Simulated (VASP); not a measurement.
Wanted: the native input for a VASP 6.6.1 run.

```
Task                   : single point
Functional             : PBE
Dispersion             : D3(BJ)
Potentials or basis    : VASP PAW PBE potentials, release 64 (Ti_sv)
Cutoff                 : 400 eV
k mesh                 : 15 × 15 × 1
Occupations            : methfessel-paxton, width 0.1 eV
Spin                   : no spin polarisation
Dipole correction      : yes
Further INCAR settings : ALGO = Normal; EDIFF = 1e-06; NBANDS = 45; NELMDL = -8
```

The structure of Ti lies in POSCAR:

```
Ti
1.0
    2.8939869520      0.0000000000      0.0000000000
   -1.4469934760      2.5062662187      0.0000000000
    0.0000000000      0.0000000000     35.3423041677
Ti
6
Direct
    0.3333333333      0.6666666667      0.1980629210
    0.6666666667      0.3333333333      0.2592621615
    0.3333333333      0.6666666667      0.3252507591
    0.6666666667      0.3333333333      0.3898876042
    0.3333333333      0.6666666667      0.4545074040
    0.6666666667      0.3333333333      0.5199075338
```

These files were run (other wordings do the same):

INCAR

```
  ALGO = Normal
  DIPOL = 0.5 0.5 0.358
  EDIFF = 1E-6
  ENCUT = 400
  GGA = PE
  GGA_COMPAT = F
  IDIPOL = 3
  ISIF = 2
  ISMEAR = 1
  IVDW = 12
  LASPH = T
  LCHARG = F
  LDIPOL = T
  LREAL = F
  LWAVE = F
  NBANDS = 45
  NELM = 120
  NELMDL = -8
  PREC = Accurate
  SIGMA = 0.1
```

KPOINTS

```
k-points
0
Gamma
  15 15 1
```

Potentials or basis: VASP PAW PBE potentials, release 64 (Ti_sv).

Launch:

```console
$ cat potpaw_PBE.64/Ti_sv/POTCAR > POTCAR
$ mpirun -np 1 vasp_std > vasp.out
```

It gave:

The largest force is 0.607 eV/Å, the band gap on the k mesh is zero (bands 36 and 37 overlap by 1.13 eV) and the dispersion energy per atom is -0.520 eV.

Run time: 13 min on 1 thread of Intel Xeon 8481C, on a shared host, peak memory 0.39 GiB.
